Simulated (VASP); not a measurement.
Set up this calculation in VASP 6.6.1, as the native input.

* Task: single point
* Functional: PBE
* Potentials or basis: VASP PAW PBE potentials, release 64 (Pt)
* Cutoff: 500 eV
* k mesh: 18 × 18 × 18
* Occupations: gaussian, width 0.1 eV
* Spin: no spin polarisation
* Dipole correction: no
* Further INCAR settings: ALGO = Normal; EDIFF = 1e-06; NBANDS = 11

The structure of Pt lies in POSCAR:

```
Pt
1.0
    0.0000000000      1.9849647115      1.9849647115
    1.9849647115      0.0000000000      1.9849647115
    1.9849647115      1.9849647115      0.0000000000
Pt
1
Direct
    0.0000000000      0.0000000000      0.0000000000
```

These files were run (other wordings do the same):

INCAR

```
PREC = Accurate
ENCUT = 500
EDIFF = 1E-6
ISMEAR = 0
SIGMA = 0.1
LREAL = F
LASPH = T
NELM = 120
ALGO = Normal
ISIF = 2
LWAVE = F
LCHARG = T
GGA = PE
LELF = T
LVHAR = T
NBANDS = 11
GGA_COMPAT = F
```

KPOINTS

```
regular mesh
0
Gamma
  18 18 18
```

Potentials or basis: VASP PAW PBE potentials, release 64 (Pt).

Command:

```console
$ cat potpaw_PBE.64/Pt/POTCAR > POTCAR
$ mpirun -np 1 vasp_std > vasp.out
```

Results of the run:

- Pressure: -0.4 GPa
- Band gap on the k mesh: zero (bands 5 and 6 overlap by 2.09 eV)

Caveat: spin-orbit coupling is left out, which moves the levels of the heavy elements.

Wall time 44 s on 1 thread of Intel(R) Xeon(R) Processor (Emerald Rapids), with other jobs on the host, peak memory 0.15 GiB.
